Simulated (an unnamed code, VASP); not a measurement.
# Si in VASP and in the unnamed code

```
Si
1.0
     2.41281   -4.80745    0.00000
     0.81663    4.23755    0.00000
     0.00000    0.00000   12.57024
Si
12
Direct
  0.75707 0.24293 0.94498
  0.24293 0.75707 0.05502
  0.75707 0.24293 0.55502
  0.24293 0.75707 0.44498
  0.42870 0.57130 0.15723
  0.57130 0.42870 0.84277
  0.42870 0.57130 0.34277
  0.57130 0.42870 0.65723
  0.97110 0.02890 0.90927
  0.02890 0.97110 0.09073
  0.97110 0.02890 0.59073
  0.02890 0.97110 0.40927
```

Change from the starting cell: engineering shear strain xy -0.3000, equal normal strain along x and y -0.1500.

Alike in both runs: task single point; functional LDA; k mesh 10 × 10 × 4; occupations gaussian, width 0.03 eV; no spin polarisation.

|  | VASP | unnamed code |
| --- | --- | --- |
| version | VASP 6.6.1 | unnamed code |
| potentials or method | VASP PAW LDA potentials, release 64 (Si), cutoff 520 eV | scalar-relativistic, plane waves, PAW |
| valence electrons in the cell | 48 | 48 |

|  | VASP | unnamed code | unnamed code less VASP |
| --- | --- | --- | --- |
| gap on the k mesh at the Fermi level (eV) | none | none | - |
| pressure (GPa) | 67.5 | 67.7 | +0.27 |
| traceless stress, the component that is largest in VASP (GPa) | -23.46 | -23.58 | -0.115 |
| rms of the force components (eV/Å) | 6.615 | 6.676 | +0.0609 |

LDA's correlation is that of Perdew and Zunger in VASP and of Perdew and Wang (1992) in the unnamed code. Atom by atom the forces differ by 0.064 eV/Å (rms over components). A gap of «none» marks a metal or a gap that the smearing closes. Both programs put the cell under a high pressure, so it lies far from rest at this level.

Noted on VASP's run: the cell as given lies far from equilibrium.

Time and hardware:

|  | VASP | unnamed code |
| --- | --- | --- |
| wall time | not given | 14 s |
| run on | 1 core | 4 threads |
| processor | AMD EPYC 9R45 (Zen 5) | Arm Neoverse V2 |
| launch command | `mpirun -np 1 vasp_std > vasp.out` | `dft run input.yaml --threads 4 --pin off --max-ram 8192MiB --backend cpu --events-out ev --progress --plain --runs-dir out` |

Each run was timed once on a host shared with other jobs, which can slow it. A run may also have computed things that aren't shown. The unnamed code was a development build. These times show the scale of the cost.
